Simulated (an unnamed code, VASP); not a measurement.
**Ge in VASP and in the unnamed code**

File INCAR:

```
SYSTEM = Ge
PREC = Accurate
ENCUT = 520
EDIFF = 1E-7
ISMEAR = 0
SIGMA = 0.1
LREAL = .FALSE.
LASPH = .TRUE.
NELM = 80
ALGO = Normal
ISIF = 2
LWAVE = .FALSE.
LCHARG = .FALSE.
GGA = PS
IBRION = 2
NSW = 60
EDIFFG = -0.002
```

Contents of KPOINTS:

```
regular mesh
0
G
  10 10 10
  0 0 0
```

POSCAR

```
Ge
1.0
    0.0000000000      2.8662440442      2.8160910551
    2.8662440442      0.0000000000      2.8160910551
    2.8662440442      2.8662440442      0.0000000000
Ge
2
Direct
    0.0000000000      0.0000000000      0.0000000000
    0.2500000000      0.2500000000      0.2500000000
```

Input for the unnamed code:

```yaml
crystal:
  lattice:
    - [0.0, 2.8662440442, 2.8160910551]
    - [2.8662440442, 0.0, 2.8160910551]
    - [2.8662440442, 2.8662440442, 0.0]
  atoms:
    - { symbol: Ge, position: [0.0, 0.0, 0.0] }
    - { symbol: Ge, position: [0.25, 0.25, 0.25] }
basis:
  ecutwfc: 600.0
kpoints:
  mp_grid: { grid: [10, 10, 10] }
hamiltonian:
  xc: pbesol
scf:
  occupations: { method: gaussian, width: 0.1 }
output:
  forces: true
  stress: true
  eigenvalues: true
relax:
  adjacent_minimum: "off"
  f_tol: 0.002
  max_steps: 40
```

Change from the starting cell: strained cell.

Alike in both runs: task relaxation of the atoms; functional PBEsol; k mesh 10 × 10 × 10; occupations gaussian, width 0.1 eV; no spin polarisation.

|  | VASP | unnamed code |
| --- | --- | --- |
| version | VASP 6.6.1 | unnamed code |
| potentials or method | VASP PAW PBE potentials, release 64 (Ge_d) | scalar-relativistic, plane waves, PAW |
| plane-wave cutoff (eV) | 520 | 600 |
| valence electrons in the cell | 28 | 28 |

|  | VASP | unnamed code | unnamed code less VASP |
| --- | --- | --- | --- |
| gap on the k mesh at the Fermi level, each at its own relaxed structure (eV) | 0.10 | 0.09 | -0.006 |

VASP's potentials were made for PBE, not for PBEsol. The unnamed code's warnings: stress scf threshold loose.

Noted on VASP's run: the relaxation stopped at its first step, so nothing moved.

Run times:

- unnamed code: 5.5 s of wall time on 4 threads of an Arm Neoverse N1, started by `dft run input.yaml --threads 4 --pin off --max-ram 8192MiB --backend cpu --events-out ev --progress --plain --runs-dir out`.

Each time is that of a single run on a shared host, so it is rough. The unnamed code's time covers its whole relaxation. The unnamed code was a development build.
